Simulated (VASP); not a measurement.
The system is TePb.

```
Pb Te
1.0
     5.44012    0.00000    0.00000
    -2.72006    4.76176    0.00000
     0.00000    0.00000    6.57536
Pb Te
2 2
Direct
  0.33359 0.66718 0.93795
  0.66641 0.33282 0.43795
  0.33424 0.66848 0.43705
  0.66576 0.33152 0.93705
```

This cell differs from its parent crystal: uniaxial x strain -1.1%.

Base run:

| Property | Result |
| --- | --- |
| Program | VASP 6.6.1 |
| Functional | r2SCAN |
| Potentials or basis | VASP PAW PBE potentials, release 64 (Pb_d, Te) |
| Cutoff | 520 eV |
| k mesh | 6 × 6 × 4 |
| Occupations | gaussian, width 0.01 eV |
| Spin | no spin polarisation |

Its results: band gap on the k mesh 1.34 eV; pressure 0.3 GPa.

Q: The run is repeated on the same cell with these changes: functional from r2SCAN to PBE; occupations from gaussian, width 0.01 eV to fermi-dirac, width 0.02 eV. What comes out?

A: Band gap on the k mesh 1.09 eV; pressure 0.9 GPa.

Caveats: the structure was generated, so it needn't be the stable form of TePb; spin-orbit coupling is left out, which moves the levels of the heavy elements; the PAW data sets were made with another functional, which shifts forces and pressure a little (at least some runs).

A k mesh can miss the band edges.

Wall times with 4 atoms in the input: PBE single point, 87 s; r2SCAN single point, 4.3 min. They ran on one MPI rank of Intel Xeon 6975P-C (Granite Rapids). Launch command: `mpirun -np 1 vasp_std > vasp.out`. This isn't a like-for-like benchmark. The hosts were shared with other jobs, which can slow a run.
